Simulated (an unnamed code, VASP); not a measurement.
# One calculation of MgSe, two programs

```
CELL_PARAMETERS angstrom
0.00000 2.99164 2.99164
2.99164 0.00000 2.99164
2.99164 2.99164 0.00000
ATOMIC_POSITIONS crystal
Mg 0.00000 0.00000 0.00000
Se 0.75000 0.75000 0.75000
```

Change from the starting cell: species swapped into the MgS type (F-43m, No. 216).

Alike in both runs: functional PBE; k mesh 4 × 4 × 4; occupations gaussian, width 0.15 eV; no spin polarisation.

The unnamed code relaxed the structure, and its values are those at the end. VASP's run is a single point on that final structure, the one shown.

|  | VASP | unnamed code |
| --- | --- | --- |
| version | VASP 6.6.1 | unnamed code |
| potentials or method | VASP PAW PBE potentials, release 64 (Mg, Se), cutoff 600 eV | scalar-relativistic, plane waves, PAW |
| valence electrons in the cell | 8 | 26 |

|  | VASP | unnamed code | unnamed code less VASP |
| --- | --- | --- | --- |
| gap on the k mesh at the Fermi level (eV) | 2.56 | 2.56 | +0.008 |
| least direct gap on the mesh (eV) | 2.56 | 2.56 | +0.008 |
| pressure (GPa) | 0.3 | 0.4 | +0.05 |

VASP's potentials hold 8 valence electrons a cell and the unnamed code's 26, so a difference there can come from the potentials and not from the codes.

The k mesh is coarse, so the values compare programs but aren't converged.

Time and hardware:

- unnamed code: 3.6 s of wall time on 1 thread of an Intel Xeon at 2.3 GHz, started by `dft run input.yaml --threads 1 --pin off --max-ram 2304MiB --backend cpu --events-out ev --progress --plain --runs-dir out`.

Each run was timed once on a shared host, so it is rough. The unnamed code's time covers its whole relaxation, of 3 steps. The unnamed code was a development build. These times show the scale of the cost.
